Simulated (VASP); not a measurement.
# RbCl (Fm-3m) in VASP: further runs

RbCl is run at these levels: PBEsol+U, LDA+U, PBE+D4+U; tasks: single point.

All numbers are computed with VASP 6.6.1; they aren't measurements. Logs are shortened: lines on timing, memory, paths and dates and some standing lists are left out, and cuts for length are marked.

### 1 The cell of the first run

Symmetry: Fm-3m, No. 225, cubic system. Conventional cell: a = 6.617 Å, b = 6.617 Å, c = 6.617 Å, α = 90.00°, β = 90.00°, γ = 90.00°. Rb (site symmetry m-3m) has 6 Cl at 3.31 Å within 4.4 Å. Within 4.4 Å of Cl (site symmetry m-3m) lie 6 Rb at 3.31 Å.

### 2 Single point, PBEsol+U

INCAR reads:

```
PREC = Accurate
ENCUT = 500
EDIFF = 1E-6
ISMEAR = 0
SIGMA = 0.1
LREAL = F
LASPH = T
NELM = 200
ALGO = Normal
ISIF = 2
LWAVE = F
LCHARG = T
LDAU = T
LDAUTYPE = 2
LDAUL = -1 1
LDAUU = 0 1
LDAUJ = 0 0
LDAUPRINT = 1
GGA = PS
LELF = T
LVHAR = T
NBANDS = 15
GGA_COMPAT = F
```

KPOINTS reads:

```
regular mesh
0
Gamma
  4 4 4
```

POSCAR reads:

```
RbCl
1.0
    0.0000000000      3.3087073290      3.3087073290
    3.3087073290      0.0000000000      3.3087073290
    3.3087073290      3.3087073290      0.0000000000
Rb Cl
1 1
Direct
    0.0000000000      0.0000000000      0.0000000000
    0.5000000000      0.5000000000      0.5000000000
```

Potentials or basis: VASP PAW PBE potentials, release 64 (Rb_sv, Cl).

The run is started by

```
cat potpaw_PBE.64/Rb_sv/POTCAR potpaw_PBE.64/Cl/POTCAR > POTCAR
mpirun -np 1 vasp_std > vasp.out
```

OUTCAR:

```text
PREC = Accurate
   ENCUT = 500
   EDIFF = 1E-6
   ISMEAR = 0
   LREAL = F
   LASPH = T
   NELM = 200
   ISIF = 2
   GGA = PS

 ion  position               nearest neighbor table
   1  0.000  0.000  0.000-   2 3.31   2 3.31   2 3.31   2 3.31   2 3.31   2 3.31
   2  0.500  0.500  0.500-   1 3.31   1 3.31   1 3.31   1 3.31   1 3.31   1 3.31

  LATTYP: Found a face centered cubic cell.
 ALAT       =     6.6174146580

  Lattice vectors:

 A1 = (   0.0000000000,   3.3087073290,   3.3087073290)
 A2 = (   3.3087073290,   0.0000000000,   3.3087073290)
 A3 = (   3.3087073290,   3.3087073290,   0.0000000000)

Analysis of symmetry for initial positions (statically):
=====================================================================
 Subroutine PRICEL returns:
 Original cell was already a primitive cell.

 Routine SETGRP: Setting up the symmetry group for a
 face centered cubic supercell.

 Subroutine GETGRP returns: Found 48 space group operations
 (whereof 48 operations were pure point group operations)
 out of a pool of 48 trial point group operations.

The static configuration has the point symmetry O_h .

Analysis of symmetry for dynamics (positions and initial velocities):
=====================================================================
 Subroutine PRICEL returns:
 Original cell was already a primitive cell.

 Routine SETGRP: Setting up the symmetry group for a
 face centered cubic supercell.

 Subroutine GETGRP returns: Found 48 space group operations
 (whereof 48 operations were pure point group operations)
 out of a pool of 48 trial point group operations.

The dynamic configuration has the point symmetry O_h .

 Subroutine INISYM returns: Found 48 space group operations
 (whereof 48 operations are pure point group operations),
 and found     1 'primitive' translations

----------------------------------------------------------------------------------------

                                     Primitive cell

  volume of cell :      72.4444

  direct lattice vectors                    reciprocal lattice vectors
     0.000000000  3.308707329  3.308707329    -0.151116418  0.151116418  0.151116418
     3.308707329  0.000000000  3.308707329     0.151116418 -0.151116418  0.151116418
     3.308707329  3.308707329  0.000000000     0.151116418  0.151116418 -0.151116418

  length of vectors
     4.679218779  4.679218779  4.679218779     0.261741314  0.261741314  0.261741314

  position of ions in fractional coordinates (direct lattice)
     0.000000000  0.000000000  0.000000000
     0.500000000  0.500000000  0.500000000

  ion indices of the primitive-cell ions
   primitive index   ion index
                 1           1
                 2           2

----------------------------------------------------------------------------------------

 KPOINTS: regular mesh

Automatic generation of k-mesh.
 Grid dimensions read from file:
 generate k-points for:    4    4    4

 Generating k-lattice:

  Cartesian coordinates                     Fractional coordinates (reciprocal lattice)
    -0.037779105  0.037779105  0.037779105     0.250000000  0.000000000  0.000000000
     0.037779105 -0.037779105  0.037779105     0.000000000  0.250000000  0.000000000
     0.037779105  0.037779105 -0.037779105     0.000000000  0.000000000  0.250000000

  Length of vectors
     0.065435328  0.065435328  0.065435328

  Shift w.r.t. Gamma in fractional coordinates (k-lattice)
     0.000000000  0.000000000  0.000000000

 Subroutine IBZKPT returns following result:
 ===========================================

 Found      8 irreducible k-points:

 Following reciprocal coordinates:
            Coordinates               Weight
  0.000000  0.000000  0.000000      1.000000
  0.250000  0.000000  0.000000      8.000000
  0.500000  0.000000  0.000000      4.000000
  0.250000  0.250000  0.000000      6.000000
  0.500000  0.250000  0.000000     24.000000
 -0.250000  0.250000  0.000000     12.000000
  0.500000  0.500000  0.000000      3.000000
 -0.250000  0.500000  0.250000      6.000000
   k-points           NKPTS =      8   k-points in BZ     NKDIM =      8   number of bands    NBANDS=     15
   number of dos      NEDOS =    301   number of ions     NIONS =      2
   total plane-waves  NPLWV =  46656
   dimension x,y,z NGX =    36 NGY =   36 NGZ =   36
   dimension x,y,z NGXF=    72 NGYF=   72 NGZF=   72
   ions per type =               1   1
   NGX,Y,Z   is equivalent  to a cutoff of  12.79, 12.79, 12.79 a.u.
   NGXF,Y,Z  is equivalent  to a cutoff of  25.58, 25.58, 25.58 a.u.
 SYSTEM =  unknown system
   PREC   = accura    normal or accurate (medium, high low for compatibility)
   ISTART =      0    job   : 0-new  1-cont  2-samecut
   ICHARG =      2    charge: 1-file 2-atom 10-const
   ISPIN  =      1    spin polarized calculation?
   LNONCOLLINEAR =      F non collinear calculations
   LSORBIT =      F    spin-orbit coupling
   LASPH  =      T    aspherical Exc in radial PAW
   ENCUT  =  500.0 eV  36.75 Ry    6.06 a.u.   8.53  8.53  8.53*2*pi/ulx,y,z
   NELM   =    200;   NELMIN=  2; NELMDL= -5     # of ELM steps
   EDIFF  = 0.1E-05   stopping-criterion for ELM
   LREAL  =      F    real-space projection
   EDIFFG = 0.1E-04   stopping-criterion for IOM
   NSW    =      0    number of steps for IOM
   IBRION =     -1    ionic relax: 0-MD 1-quasi-New 2-CG
   NFREE  =      0    steps in history (QN), initial steepest desc. (CG)
   ISIF   =      2    stress and relaxation
   ISYM   =      2    0-nonsym 1-usesym 2-fastsym
   POTIM  = 0.5000    time-step for ionic-motion
   TEBEG  =    0.0;   TEEND  =   0.0 temperature during run
   PSTRESS=    0.0 pullay stress
   NELECT =      16.0000    total number of electrons
   NUPDOWN=      -1.0000    fix difference up-down
   EMIN   =  10.00;   EMAX   =-10.00  energy-range for DOS
   EFERMI =   0.00;   METHOD = LEGACY
   ISMEAR =     0;   SIGMA  =   0.10  broadening in eV -4-tet -1-fermi 0-gaus
   EFERMI_NEDOS =   21; number of points for ismear=-14 and -15
   IALGO  =     38    algorithm
   IMIX   =      4    mixing-type and parameters
     AMIX     =   0.40;   BMIX     =  1.00
     AMIX_MAG =   1.60;   BMIX_MAG =  1.00
  volume/ion in A,a.u.               =      36.22       244.44
  Fermi-wavevector in a.u.,A,eV,Ry     =   0.989570  1.870016 13.323486  0.979249
  Thomas-Fermi vector in A             =   2.121178
   LORBIT       =      0    0 simple, 1 ext, 2 COOP (PROOUT), +10 PAW based schemes
 LDA+U is selected, type is set to LDAUTYPE =  2
   angular momentum for each species LDAUL =    -1    1
   U (eV)           for each species LDAUU =   0.0  1.0
   J (eV)           for each species LDAUJ =   0.0  0.0
   GGA     = PS    functional components
   LHFCALC =     F    Hartree Fock is set to
   AEXX    =    0.0000 exact exchange contribution
   IVDW    =     0    specifies the selected vdW correction
   LEPSILON=     F    determine dielectric tensor
   LRPA    =     F    only Hartree local field effects (RPA)
 non-spin polarized calculation
 Gauss-broadening in eV      SIGMA  =   0.10
  energy-cutoff  :      500.00
  volume of cell :       72.44
 maximum number of plane-waves:      1856
 NGX is ok and might be reduce to    36

 number of electron      16.0000002 magnetization

 Free energy of the ion-electron system (eV)
  ---------------------------------------------------
  ext. energy  EPLUGINS =         0.00000000
  ---------------------------------------------------
  free energy    TOTEN  =        -6.17046931 eV

  energy without entropy =       -6.17046931  energy(sigma->0) =       -6.17046931

 E-fermi :  -1.5856     XC(G=0):  -7.4487

 val. band max:       -2.0394737361   @ k =   0.0000   0.0000   0.0000
 cond. band min:       2.7933000190   @ k =   0.0000   0.0000   0.0000
 fundamental gap:      4.8327737551
 Fermi energy:        -1.5856484648

 k-point     1 :       0.0000    0.0000    0.0000
  band No.  band energies     occupation
      1     -25.9345      2.00000
      2     -13.9219      2.00000
      3      -9.9937      2.00000
      4      -9.9937      2.00000
      5      -9.9937      2.00000
      6      -2.0395      2.00000
      7      -2.0395      2.00000
      8      -2.0395      2.00000
      9       2.7933      0.00000
     10       5.8904      0.00000
     11       5.8904      0.00000
     12       5.8904      0.00000
     13       6.8588      0.00000
     14       6.8588      0.00000
     15       9.8623      0.00000

 k-point     2 :       0.2500    0.0000    0.0000
  band No.  band energies     occupation
      1     -25.9270      2.00000
      2     -13.9519      2.00000
      3      -9.9999      2.00000
      4      -9.9999      2.00000
      5      -9.9809      2.00000
      6      -2.5177      2.00000
      7      -2.2114      2.00000
      8      -2.2114      2.00000
      9       4.0442      0.00000
     10       5.6372      0.00000
     11       6.6405      0.00000
     12       6.6405      0.00000
     13       7.7111      0.00000
     14       7.7111      0.00000
     15      11.4929      0.00000

 k-point     3 :       0.5000    0.0000    0.0000
  band No.  band energies     occupation
      1     -25.9196      2.00000
      2     -13.9816      2.00000
      3     -10.0059      2.00000
      4     -10.0059      2.00000
      5      -9.9686      2.00000
      6      -2.8976      2.00000
      7      -2.3713      2.00000
      8      -2.3713      2.00000
      9       5.5438      0.00000
     10       5.7907      0.00000
     11       8.0163      0.00000
     12       8.0163      0.00000
     13       9.2012      0.00000
     14       9.2012      0.00000
     15       9.8259      0.00000
[... 55 lines left out ...]
 k-point     7 :       0.5000    0.5000    0.0000
  band No.  band energies     occupation
      1     -25.9154      2.00000
      2     -13.8732      2.00000
      3     -10.2427      2.00000
      4     -10.0914      2.00000
      5     -10.0914      2.00000
      6      -2.3675      2.00000
      7      -2.1439      2.00000
      8      -2.1439      2.00000
      9       4.0958      0.00000
     10       5.8675      0.00000
     11       7.4559      0.00000
     12       7.9584      0.00000
     13       8.2325      0.00000
     14       9.6203      0.00000
     15       9.6203      0.00000

 k-point     8 :      -0.2500    0.5000    0.2500
  band No.  band energies     occupation
      1     -25.9152      2.00000
      2     -13.9052      2.00000
      3     -10.1673      2.00000
      4     -10.1673      2.00000
      5      -9.9825      2.00000
      6      -2.4758      2.00000
      7      -2.2829      2.00000
      8      -2.2829      2.00000
      9       5.5265      0.00000
     10       5.5265      0.00000
     11       7.1577      0.00000
     12       7.1804      0.00000
     13       9.3582      0.00000
     14       9.6631      0.00000
     15      10.1069      0.00000

------------------------ aborting loop because EDIFF is reached ----------------------------------------

  FORCE on cell =-STRESS in cart. coord.  units (eV):
  Direction    XX          YY          ZZ          XY          YZ          ZX
  --------------------------------------------------------------------------------------
  -------------------------------------------------------------------------------------
  Total       -0.2425489     -0.2425489     -0.2425489      0.0000000     -0.0000000     -0.0000000
  in kB       -5.3641978     -5.3641978     -5.3641978      0.0000000     -0.0000000     -0.0000000
  external PRESSURE =      -5.3641978 kB  Pullay stress =       0.0000000 kB

 VOLUME and BASIS-vectors are now :
 -----------------------------------------------------------------------------
  energy-cutoff  :      500.00
  volume of cell :       72.44
      direct lattice vectors                 reciprocal lattice vectors
     0.000000000  3.308707329  3.308707329    -0.151116418  0.151116418  0.151116418
     3.308707329  0.000000000  3.308707329     0.151116418 -0.151116418  0.151116418
     3.308707329  3.308707329  0.000000000     0.151116418  0.151116418 -0.151116418

 POSITION                                       TOTAL-FORCE (eV/Angst)
 -----------------------------------------------------------------------------------
      0.00000      0.00000      0.00000        -0.000000     -0.000000     -0.000000
      3.30871      3.30871      3.30871         0.000000      0.000000      0.000000
 -----------------------------------------------------------------------------------
    total drift:                                0.000000      0.000000      0.000000

  FREE ENERGIE OF THE ION-ELECTRON SYSTEM (eV)
  ---------------------------------------------------
  free  energy   TOTEN  =        -6.1704693126 eV

  energy  without entropy=       -6.1704693126  energy(sigma->0) =       -6.17046931
```

It took 20 s on 1 thread of Intel Xeon 8259CL, shared host; peak memory 0.2 GiB.

Results:

```
Free energy            : -6.1705 eV
Pressure               : -0.5 GPa
Band gap on the k mesh : 4.83 eV
```

Levels at points of the mesh, in eV from the valence-band top:
```tsv
k point	band 6	band 7	band 8	band 9	band 10	band 11
(0.00, 0.00, 0.00)	0.00	0.00	0.00	4.83	7.93	7.93
(0.50, 0.00, 0.00)	-0.86	-0.33	-0.33	7.58	7.83	10.06
(0.50, 0.50, 0.00)	-0.33	-0.10	-0.10	6.14	7.91	9.50
```

Caveat: the PAW data sets were made with another functional, which shifts forces and pressure a little.

### 3 Single point, LDA+U

INCAR reads:

```
SYSTEM = RbCl
PREC = Accurate
ENCUT = 500
EDIFF = 1E-6
ISMEAR = 0
SIGMA = 0.01
LREAL = .False.
LASPH = .True.
NELM = 200
ALGO = Normal
ISIF = 2
LWAVE = .False.
LCHARG = .False.
LDAU = .True.
LDAUTYPE = 2
LDAUL = -1 1
LDAUU = 0 6.8
LDAUJ = 0 0
LDAUPRINT = 1
GGA = CA
NBANDS = 15
GGA_COMPAT = .False.
```

KPOINTS reads:

```
Automatic mesh
0
Gamma
  4 4 4
  0 0 0
```

POSCAR is that of step 2.

Potentials or basis: VASP PAW LDA potentials, release 64 (Rb_sv, Cl).

The run is started by

```
cat potpaw_LDA.64/Rb_sv/POTCAR potpaw_LDA.64/Cl/POTCAR > POTCAR
mpirun -np 1 vasp_std > vasp.out
```

Run time: 15 s. Hardware: 1 thread of Intel Xeon 8259CL, shared host; peak memory 0.17 GiB.

Results (log left out):

```yaml
Free_energy: -2.3516 eV
Pressure: -2.1 GPa
Band_gap_on_the_k_mesh: 4.79 eV
```

Levels at points of the mesh, in eV from the valence-band top:
```
           k point  band 6  band 7  band 8  band 9  band 10  band 11
(0.00, 0.00, 0.00)    0.00    0.00    0.00    4.79     7.95     7.95
(0.50, 0.00, 0.00)   -0.86   -0.33   -0.33    7.56     7.72    10.05
(0.50, 0.50, 0.00)   -0.32   -0.10   -0.10    6.12     7.91     9.36
```

[end of part 1 of 2]
